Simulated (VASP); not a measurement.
Cr, 1 atom in the cell. Symmetry: Fm-3m, No. 225, cubic system. The conventional cell has a = 3.622 Å, b = 3.622 Å, c = 3.622 Å, α = 90.00°, β = 90.00°, γ = 90.00°. Within 3.4 Å of Cr (site symmetry m-3m) lie 12 Cr at 2.56 Å. 

```yaml
Program: VASP 6.6.1
Task: single point
Functional: PBE
Potentials_or_basis: VASP PAW PBE potentials, release 64 (Cr_pv)
Cutoff: 520 eV
k_mesh: 20 × 20 × 20
Occupations: fermi-dirac, width 0.15 eV
Spin: collinear spin, ferromagnetic start
Starting_moments: "[3.0] μB"
Dipole_correction: no
Further_INCAR_settings: ALGO = Normal; EDIFF = 1e-06; NBANDS = 16
```

Potentials or basis: VASP PAW PBE potentials, release 64 (Cr_pv).

Launch:

```bash
$ cat potpaw_PBE.64/Cr_pv/POTCAR > POTCAR
$ mpirun -np 1 vasp_std > vasp.out
```

Hardware: 1 thread of Intel Xeon 6975P-C, with other jobs on the host.

How long does it take, and how much memory?

Run time: 56 s on 1 thread of Intel Xeon 6975P-C (shared host), peak memory 0.19 GiB. Counts: scf iterations 12, k points 256.
